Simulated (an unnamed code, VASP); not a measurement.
# Cs in VASP and in the unnamed code

The input INCAR:

```
ALGO     = Normal         # electronic algorithm
EDIFF    = 1E-7           # SCF threshold, eV
ENCUT    = 520            # plane-wave cutoff, eV
ISIF     = 2              # what is computed and relaxed
ISMEAR   = -1             # smearing method
LASPH    = True           # aspherical terms in the spheres
LCHARG   = False          # write CHGCAR
LREAL    = False          # projectors in reciprocal space
LWAVE    = False          # write WAVECAR
NBANDS   = 10             # bands
NELM     = 60             # most SCF steps
PREC     = Accurate       # precision mode
SIGMA    = 0.1            # smearing width, eV
```

File KPOINTS:

```
k-points
0
Gamma
  8 8 8
```

Contents of POSCAR:

```
Cs
1.0
    4.5390863832      0.0000000000      0.0000000000
    0.0000000000      4.5390863832      0.0000000000
    0.0000000000      0.0000000000      4.5390863832
Cs
1
Direct
    0.0000000000      0.0000000000      0.0000000000
```

Input for the unnamed code:

```yaml
crystal:
  lattice:
    - [4.5390863832, 0.0, 0.0]
    - [0.0, 4.5390863832, 0.0]
    - [0.0, 0.0, 4.5390863832]
  atoms:
    - { symbol: Cs, position: [0.0, 0.0, 0.0] }
hamiltonian:
  xc: lda
  pseudopotentials:
    kind: paw
    paw:
      Cs: "pseudopotentials/Cs.paw"
basis:
  ecutwfc: 420
  fft_grid_basis: typed
kpoints:
  mp_grid: { grid: [8, 8, 8], shift: [0, 0, 0] }
magnetization:
  spin_polarized: false
scf:
  occupations: { method: fermi_dirac, width: 0.1 }
  lower_state_search: "off"
output:
  stress: true
```

Alike in both runs: task single point; functional LDA; k mesh 8 × 8 × 8; occupations fermi-dirac, width 0.1 eV; no spin polarisation.

```csv
,VASP,unnamed code
version,VASP 6.6.1,unnamed code
potentials or method,"VASP PAW LDA potentials, release 64 (Cs_sv)","plane waves (420 eV) with PAW, scalar-relativistic"
plane-wave cutoff (eV),520,420
valence electrons in the cell,9,9
```

|  | VASP | unnamed code | unnamed code less VASP |
| --- | --- | --- | --- |
| pressure (GPa) | 0.2 | 0.2 | +0.01 |

The unnamed code warns that its potentials were made for another functional, while VASP's fit it. LDA's correlation is that of Perdew and Zunger in VASP and of Perdew and Wang (1992) in the unnamed code.

Neither program's run includes spin-orbit coupling.

Cost of the runs:

- unnamed code: 1 s of wall time on 2 threads of an Arm Neoverse V1.

Each time is that of a single run on a shared host, so it is rough. A time includes anything else that the run computed. The unnamed code was a development build.
